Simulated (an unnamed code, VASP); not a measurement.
Te in VASP and in the unnamed code

File INCAR:

```
PREC = Accurate
ENCUT = 500
EDIFF = 1E-6
ISMEAR = -1
SIGMA = 0.05
LREAL = False
LASPH = True
NELM = 120
ALGO = Normal
ISIF = 2
LWAVE = False
LCHARG = False
GGA = RP
NBANDS = 16
GGA_COMPAT = False
```

File KPOINTS:

```
regular mesh
0
Gamma
  5 5 5
```

POSCAR

```
Te
1.0
    6.3696230332      0.0000000000      0.0000000000
   -3.1848115166      5.5162553593      0.0000000000
    0.0000000000      0.0000000000      5.6216585074
Te
3
Direct
    0.1748769752      1.0000000000      0.3333333333
    1.0000000000      0.1748769752      0.6666666667
    0.8251230248      0.8251230248      0.0000000000
```

Input for the unnamed code:

```yaml
crystal:
  lattice:
    - [6.3696230332, 0.0, 0.0]
    - [-3.1848115166, 5.5162553593, 0.0]
    - [0.0, 0.0, 5.6216585074]
  atoms:
    - { symbol: Te, position: [0.1748769752, 1.0, 0.3333333333] }
    - { symbol: Te, position: [1.0, 0.1748769752, 0.6666666667] }
    - { symbol: Te, position: [0.8251230248, 0.8251230248, 0.0] }
hamiltonian:
  xc: rpbe
  pseudopotentials:
    kind: paw
    paw:
      Te: "pseudopotentials/Te.paw"
basis:
  ecutwfc: 420
  fft_grid_basis: typed
kpoints:
  mp_grid: { grid: [5, 5, 5], shift: [0, 0, 0] }
magnetization:
  spin_polarized: false
scf:
  occupations: { method: fermi_dirac, width: 0.05 }
output:
  stress: true
```

Alike in both runs: task single point; functional RPBE; k mesh 5 × 5 × 5; occupations fermi-dirac, width 0.05 eV; no spin polarisation.

```csv
,VASP,unnamed code
version,VASP 6.6.1,unnamed code
potentials or method,"VASP PAW PBE potentials, release 64 (Te)","plane waves (420 eV) with PAW, scalar-relativistic"
plane-wave cutoff (eV),500,420
valence electrons in the cell,18,48
```

|  | VASP | unnamed code | unnamed code less VASP |
| --- | --- | --- | --- |
| pressure (GPa) | 1.8 | 1.7 | -0.03 |
| traceless stress, the component that is largest in VASP (GPa) | 0.77 | 0.78 | +0.008 |

VASP's potentials were made for PBE, not for RPBE. The functional is the same, so the differences come from potentials, cutoffs and numerics. VASP's potentials hold 18 valence electrons a cell and the unnamed code's 48, so a difference there can come from the potentials and not from the codes.

Neither program's run includes spin-orbit coupling.
